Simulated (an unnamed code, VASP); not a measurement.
**Si8N in VASP and in the unnamed code**

File INCAR:

```
PREC     = Accurate       # precision mode
ENCUT    = 520            # plane-wave cutoff, eV
EDIFF    = 1E-6           # SCF threshold, eV
ISMEAR   = 0              # smearing method
SIGMA    = 0.15           # smearing width, eV
LREAL    = False          # projectors in reciprocal space
LASPH    = True           # aspherical terms in the spheres
NELM     = 80             # most SCF steps
ALGO     = Normal         # electronic algorithm
ISIF     = 2              # what is computed and relaxed
LWAVE    = False          # write WAVECAR
LCHARG   = True           # write CHGCAR
LELF     = True           # ELF
LVHAR    = True         
NBANDS   = 28             # bands
```

KPOINTS

```
regular mesh
0
Gamma
  6 6 6
```

The input POSCAR:

```
Si8N
1.0
    4.6579848274      2.6892887940      1.8598059153
   -4.6579848274      2.6892887940      1.8598059153
    0.0000000000     -5.3785775880      1.8598059153
Si N
8 1
Direct
    0.0230623328      0.7214165780      0.5253456073
    0.9769376672      0.2785834220      0.4746543927
    0.7155045384      0.7155045384      0.7155045384
    0.2785834220      0.4746543927      0.9769376672
    0.4746543927      0.9769376672      0.2785834220
    0.7214165780      0.5253456073      0.0230623328
    0.2844954616      0.2844954616      0.2844954616
    0.5253456073      0.0230623328      0.7214165780
    0.0214165780      0.4253456073     -0.7769376672
```

Input for the unnamed code:

```yaml
crystal:
  lattice:
    - [4.6579848274, 2.689288794, 1.8598059153]
    - [-4.6579848274, 2.689288794, 1.8598059153]
    - [0.0, -5.378577588, 1.8598059153]
  atoms:
    - { symbol: Si, position: [0.0230623328, 0.721416578, 0.5253456073] }
    - { symbol: Si, position: [0.9769376672, 0.278583422, 0.4746543927] }
    - { symbol: Si, position: [0.7155045384, 0.7155045384, 0.7155045384] }
    - { symbol: Si, position: [0.278583422, 0.4746543927, 0.9769376672] }
    - { symbol: Si, position: [0.4746543927, 0.9769376672, 0.278583422] }
    - { symbol: Si, position: [0.721416578, 0.5253456073, 0.0230623328] }
    - { symbol: Si, position: [0.2844954616, 0.2844954616, 0.2844954616] }
    - { symbol: Si, position: [0.5253456073, 0.0230623328, 0.721416578] }
    - { symbol: "N", position: [0.021416578, 0.4253456073, -0.7769376672] }
basis:
  ecutwfc: 420
kpoints:
  mp_grid: { grid: [6, 6, 6] }
hamiltonian:
  xc: lda
  pseudopotentials: { kind: paw, paw: { folder: soft_1 } }
scf:
  occupations: { method: gaussian, width: 0.15 }
output:
  forces: true
  stress: true
  eigenvalues: true
  write_density: true
  write_potential: true
  elf: true
  volumetric_format: npy
```

Alike in both runs: task single point; functional LDA; k mesh 6 × 6 × 6; occupations gaussian, width 0.15 eV; no spin polarisation.

|  | VASP | unnamed code |
| --- | --- | --- |
| version | VASP 6.6.1 | unnamed code |
| potentials or method | VASP PAW LDA potentials, release 64 (Si, N) | scalar-relativistic, plane waves, PAW |
| plane-wave cutoff (eV) | 520 | 420 |
| valence electrons in the cell | 37 | 37 |

The unnamed code gave:

| Quantity | Value |
| --- | --- |
| gap on the k mesh at the Fermi level (eV) | none |
| pressure (GPa) | 3.3 |
| traceless stress, the component that is largest in VASP (GPa) | 1.77 |
| rms of the force components (eV/Å) | 0.468 |

Question: What did VASP give for the same quantities?

Answer: gap on the k mesh at the Fermi level (eV): none; pressure (GPa): 3.4; traceless stress, the component that is largest in VASP (GPa): 1.76; rms of the force components (eV/Å): 0.468.

The unnamed code warns that its potentials were made for another functional, while VASP's fit it. LDA's correlation is that of Perdew and Zunger in VASP and of Perdew and Wang (1992) in the unnamed code. Atom by atom the forces differ by 0.010 eV/Å (rms over components). A gap of «none» marks a metal or a gap that the smearing closes.

Run times:

- unnamed code: 12 s of wall time on 4 threads of an Arm Neoverse V2, started by `dft run input.yaml --threads 4 --pin off --max-ram 8192MiB --backend cpu --events-out ev --progress --plain --runs-dir out`.

Each time is that of a single run on a host shared with other jobs, which can slow it. A run may also have computed things that aren't shown. The unnamed code was a development build.
